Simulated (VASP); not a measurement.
## CrTe3P: relaxation of cell and atoms with r2SCAN

CrTe3P:

```
Cr Te P
1.0
     4.94599    0.00000    0.00000
     0.00000    4.94599    0.00000
     0.00000    0.00000    4.94599
Cr Te P
1 3 1
Direct
  0.00000 0.00000 0.00000
  0.00000 0.50000 0.50000
  0.50000 0.00000 0.50000
  0.50000 0.50000 0.00000
  0.50000 0.50000 0.50000
```

```
Program                : VASP 6.6.1
Task                   : relaxation of cell and atoms
Functional             : r2SCAN
Potentials or basis    : VASP PAW PBE potentials, release 64 (Cr_pv, Te, P)
Cutoff                 : 550 eV
k mesh                 : 4 × 4 × 4
Occupations            : gaussian, width 0.1 eV
Spin                   : collinear spin
Starting moments       : [4.91, -0.18, -0.18, -0.18, 0.0] μB
Dipole correction      : no
Further INCAR settings : ALGO = Normal; EDIFF = 1e-07; IBRION = 2; EDIFFG = -0.04; NSW = 90; ISIF = 3
```

| Item | Value |
| --- | --- |
| Relaxed volume | 29.23 Å³/atom |
| Relaxed cell | a = 5.268 Å, b = 5.268 Å, c = 5.268 Å, α = 90.00°, β = 90.00°, γ = 90.00° |
| Space group after relaxing (to 0.1 Å) | Pm-3m (No. 221) |
| Energy gained by relaxing | 171.0 meV/atom |
| Ionic steps | 3 |
| Pressure after relaxing | 0.0 GPa |
| Net moment | 3.65 μB per cell |
| Site moments | Cr +4.25; Te -0.31; P +0.16 μB |
| Valence electrons inside the program's atomic spheres | Cr 10.36; Te 3.34; P 2.42 |

Step by step:
```csv
step,energy change (eV),largest force (eV/Å),pressure (GPa),volume (Å³)
1,0.0000,0.0000,12.68,120.99
2,-0.7465,0.0000,-2.81,157.71
3,-0.8548,0.0000,0.04,146.16
```

Final structure:
```yaml
crystal:
  lattice:
    - [5.26758, 0.00000, 0.00000]
    - [0.00000, 5.26758, 0.00000]
    - [0.00000, 0.00000, 5.26758]
  atoms:
    - { symbol: Cr, position: [0.00000, 0.00000, 0.00000] }
    - { symbol: Te, position: [0.00000, 0.50000, 0.50000] }
    - { symbol: Te, position: [0.50000, 0.00000, 0.50000] }
    - { symbol: Te, position: [0.50000, 0.50000, 0.00000] }
    - { symbol: P, position: [0.50000, 0.50000, 0.50000] }
```

Levels at points of the mesh, in eV from the Fermi level:
Spin up:
| k point | band 16 | band 17 | band 18 | band 19 | band 20 | band 21 | band 22 | band 23 |
| --- | --- | --- | --- | --- | --- | --- | --- | --- |
| (0.00, 0.00, 0.00) | -0.75 | -0.75 | -0.75 | -0.50 | -0.50 | -0.50 | 0.37 | 3.68 |
| (0.50, 0.00, 0.00) | -1.01 | -0.89 | -0.46 | -0.03 | 0.11 | 0.25 | 0.25 | 3.54 |
| (0.50, 0.50, 0.00) | -0.87 | -0.58 | -0.20 | -0.20 | -0.20 | -0.20 | 1.17 | 1.43 |
| (0.50, 0.50, 0.50) | -0.56 | -0.54 | -0.54 | -0.23 | -0.23 | -0.23 | 1.32 | 1.32 |
Spin down:
| k point | band 14 | band 15 | band 16 | band 17 | band 18 | band 19 |
| --- | --- | --- | --- | --- | --- | --- |
| (0.00, 0.00, 0.00) | -1.01 | -1.01 | -1.01 | 2.31 | 3.35 | 3.35 |
| (0.50, 0.00, 0.00) | -0.99 | -0.99 | -0.24 | -0.06 | 3.80 | 4.24 |
| (0.50, 0.50, 0.00) | -1.06 | 0.11 | 0.11 | 0.63 | 0.68 | 3.38 |
| (0.50, 0.50, 0.50) | -0.04 | -0.04 | 0.79 | 0.79 | 0.79 | 1.26 |

It took 85 min on 1 thread of Oxide Virtual Turin-like Processor, on a shared host, peak memory 0.34 GiB.

Caveat: the volume moved by over 15 % at a fixed basis, so the end points are rough; the PAW data sets were made with another functional, which shifts forces and pressure a little; spin-orbit coupling is left out, which moves the levels of the heavy elements; a cell with one magnetic atom can't hold antiferromagnetic order, which such compounds often take.
